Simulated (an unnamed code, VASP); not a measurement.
**MgSi4N2: VASP beside the unnamed code**

INCAR

```
ALGO = All
EDIFF = 1E-7
EDIFFG = -0.08
ENCUT = 800
GGA = PE
GGA_COMPAT = False
IBRION = 2
ISEARCH = 1
ISIF = 3
ISMEAR = 0
KPAR = 4
LASPH = True
LCHARG = False
LREAL = False
LWAVE = False
NELM = 300
NELMIN = 4
NSW = 36
PREC = Accurate
SIGMA = 0.2
```

Contents of KPOINTS:

```
k-points
0
Gamma
  4 4 4
```

POSCAR

```
MgSi4N2
1.0
   -2.6599228500      2.7622275600      3.6174887500
    2.6599228500     -2.7622275600      3.6174887500
    2.6599228500      2.7622275600     -3.6174887500
Mg Si N
1 4 2
Direct
    0.0000000000      0.0000000000      0.0000000000
    0.4840207600      0.6761844700      0.8078362900
    0.5159792400      0.3238155300      0.1921637100
    0.8683481800      0.6761844700      0.1921637100
    0.1316518200      0.3238155300      0.8078362900
    0.8429383000      0.5000000000      0.3429383000
    0.1570617000      0.5000000000      0.6570617000
```

Input for the unnamed code:

```yaml
crystal:
  lattice:
    - [-2.65992285, 2.76222756, 3.61748875]
    - [2.65992285, -2.76222756, 3.61748875]
    - [2.65992285, 2.76222756, -3.61748875]
  atoms:
    - { symbol: Mg, position: [0.0, 0.0, 0.0] }
    - { symbol: Si, position: [0.48402076, 0.67618447, 0.80783629] }
    - { symbol: Si, position: [0.51597924, 0.32381553, 0.19216371] }
    - { symbol: Si, position: [0.86834818, 0.67618447, 0.19216371] }
    - { symbol: Si, position: [0.13165182, 0.32381553, 0.80783629] }
    - { symbol: "N", position: [0.8429383, 0.5, 0.3429383] }
    - { symbol: "N", position: [0.1570617, 0.5, 0.6570617] }
basis:
  ecutwfc: 420
kpoints:
  mp_grid: { grid: [4, 4, 4] }
hamiltonian:
  xc: pbe
scf:
  occupations: { method: gaussian, width: 0.2 }
  lower_state_search: "off"
output:
  forces: true
  stress: true
  eigenvalues: true
relax:
  adjacent_minimum: "off"
  f_tol: 0.08
  max_steps: 16
  cell: { stress_tol: 0.8 }
```

Alike in both runs: task relaxation of cell and atoms; functional PBE; k mesh 4 × 4 × 4; occupations gaussian, width 0.2 eV; no spin polarisation.

|  | VASP | unnamed code |
| --- | --- | --- |
| version | VASP 6.6.1 | unnamed code |
| potentials or method | VASP PAW PBE potentials, release 64 (Mg, Si, N) | scalar-relativistic, plane waves, PAW |
| plane-wave cutoff (eV) | 800 | 420 |
| valence electrons in the cell | 28 | 36 |

|  | VASP | unnamed code | unnamed code less VASP |
| --- | --- | --- | --- |
| gap on the k mesh at the Fermi level, each at its own relaxed structure (eV) | none | none | - |
| relaxed volume (Å³/atom) | 15.10 | 15.09 | -0.010 |
| relaxed length of the cell vector where the two differ most in proportion (Å) | 5.854 | 5.852 | -0.0022 |

A gap of «none» marks a metal or a gap that the smearing closes. VASP's potentials hold 28 valence electrons a cell and the unnamed code's 36, so a difference there can come from the potentials and not from the codes.

The k mesh is coarse, so the values compare programs but aren't converged.

Time and hardware:

- unnamed code: 62 s of wall time on 1 thread of an Arm Neoverse V1, started by `dft run input.yaml --threads 1 --pin off --max-ram 2560MiB --backend cpu --events-out ev --progress --plain --runs-dir out`.

Each run was timed once on a shared host, so it is rough. The unnamed code's time covers its whole relaxation, of 14 steps. The unnamed code was a development build.
